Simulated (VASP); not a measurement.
The system is BN.

```
CELL_PARAMETERS angstrom
0.00000 1.81300 1.81300
1.81300 0.00000 1.81300
1.81300 1.81300 0.00000
ATOMIC_POSITIONS crystal
B 0.00000 0.00000 0.00000
N 0.25000 0.25000 0.25000
```

* Program: VASP 6.6.1
* Task: relaxation of cell and atoms
* Functional: LDA
* Potentials or basis: VASP PAW LDA potentials, release 64 (B, N)
* Cutoff: 600 eV
* k mesh: 10 × 10 × 10
* Occupations: gaussian, width 0.1 eV
* Spin: no spin polarisation

At the start: pressure -13.6 GPa; volume 5.96 Å³/atom.

Where does the relaxation end?

Over 3 steps the energy falls by 9.2 meV/atom and the volume is 5.75 Å³/atom (-3.5 %); space group F-43m (No. 216, to 0.1 Å) before and after.

The path:
```csv
step,energy change (eV),largest force (eV/Å),pressure (GPa),volume (Å³)
1,0.0000,0.0000,-13.60,11.92
2,0.0027,0.0000,16.35,11.07
3,-0.0185,0.0000,-0.10,11.50
```

Final structure:
```cif
data_structure
_symmetry_space_group_name_H-M 'P 1'
_symmetry_Int_Tables_number 1
_cell_length_a 2.5335
_cell_length_b 2.5335
_cell_length_c 2.5335
_cell_angle_alpha 60.000
_cell_angle_beta 60.000
_cell_angle_gamma 60.000
_cell_volume 11.50
loop_
_atom_site_label
_atom_site_type_symbol
_atom_site_fract_x
_atom_site_fract_y
_atom_site_fract_z
_atom_site_occupancy
B1 B 0.00000 0.00000 0.00000 1
N1 N 0.25000 0.25000 0.25000 1
```

Run time: the LDA cell relaxation behind this (2 atoms in its input) needed 9.4 s on one MPI rank of Intel Xeon (Emerald Rapids). The command was `mpirun -np 1 vasp_std > vasp.out`. The host was shared with other jobs.
